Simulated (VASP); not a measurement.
Input of a VASP 6.6.1 run:

INCAR

```
SYSTEM = Zr
ALGO = Normal
DIPOL = 0.5 0.5 0.371
EDIFF = 1E-6
ENCUT = 400
GGA = PS
GGA_COMPAT = .FALSE.
IDIPOL = 3
ISIF = 2
ISMEAR = 1
IVDW = 12
LASPH = .TRUE.
LCHARG = .FALSE.
LDIPOL = .TRUE.
LREAL = .FALSE.
LWAVE = .FALSE.
NBANDS = 25
NELM = 120
NELMDL = -8
PREC = Accurate
SIGMA = 0.1
```

KPOINTS

```
k-points
0
G
  12 12 1
  0 0 0
```

The input POSCAR:

```
Zr
1.0
    3.2404416775      0.0000000000      0.0000000000
   -1.6202208388      2.8063048122      0.0000000000
    0.0000000000      0.0000000000     25.2891205146
Zr
3
Direct
    0.3333333333      0.6666666667      0.2767988707
    0.6666666667      0.3333333333      0.3695470709
    0.3333333333      0.6666666667      0.4678328067
```

Potentials or basis: VASP PAW PBE potentials, release 64 (Zr_sv).

Command:

```sh
$ cat potpaw_PBE.64/Zr_sv/POTCAR > POTCAR
$ mpirun -np 1 vasp_std > vasp.out
```

Question: Estimate the dispersion energy per atom.

Answer: -0.365 eV.

Question: What does it give for the band gap on the k mesh?

Answer: Zero (bands 18 and 19 overlap by 1.09 eV).

Question: What does it give for the largest force?

Answer: 0.489 eV/Å.

Forces on the atoms (eV/Å):
```
Zr   0.000  0.000 -0.255
Zr   0.000  0.000  0.489
Zr   0.000  0.000 -0.233
```

Caveat: the PAW data sets were made with another functional, which shifts forces and pressure a little.

Time and hardware: the PBEsol+D3(BJ) single point behind this (3 atoms in its input) took 2.4 min (wall time) on one MPI rank of Intel Xeon 8481C. The host was shared with other jobs.
